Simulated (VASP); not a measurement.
Wanted: the native input for a VASP 6.6.1 run.

- Task: single point
- Functional: PBE
- Potentials or basis: VASP PAW PBE potentials, release 64 (B, P)
- Cutoff: 500 eV
- k mesh: 8 × 8 × 8
- Occupations: tetrahedron
- Spin: no spin polarisation
- Dipole correction: no
- Further INCAR settings: ALGO = Normal; EDIFF = 1e-06; NBANDS = 11

The structure of BP lies in POSCAR:

```
BP
1.0
    0.0000000000      2.1554244777      2.1554244777
    2.1554244777      0.0000000000      2.1554244777
    2.1554244777      2.1554244777      0.0000000000
B P
1 1
Direct
    0.0000000000      0.0000000000      0.0000000000
    0.5000000000      0.5000000000      0.5000000000
```

The input as run:

INCAR

```
  PREC = Accurate
  ENCUT = 500
  EDIFF = 1E-6
  ISMEAR = -5
  SIGMA = 0.1
  LREAL = False
  LASPH = True
  NELM = 120
  ALGO = Normal
  ISIF = 2
  LWAVE = False
  LCHARG = False
  GGA = PE
  NBANDS = 11
  GGA_COMPAT = False
```

KPOINTS

```
Automatic mesh
0
Gamma
  8 8 8
```

Potentials or basis: VASP PAW PBE potentials, release 64 (B, P).

Launch:

```bash
$ cat potpaw_PBE.64/B/POTCAR potpaw_PBE.64/P/POTCAR > POTCAR
$ mpirun -np 1 vasp_std > vasp.out
```

It gave:

| Quantity | Value |
| --- | --- |
| Pressure | -0.6 GPa |
| Band gap on the k mesh | zero (bands 4 and 5 overlap by 4.11 eV) |

Caveat: the structure was generated, so it needn't be the stable form of BP; tetrahedron occupations give inexact forces and stress in metals.

Wall time 9.5 s on 1 thread of Intel Xeon 8259CL (shared host), peak memory 0.13 GiB.
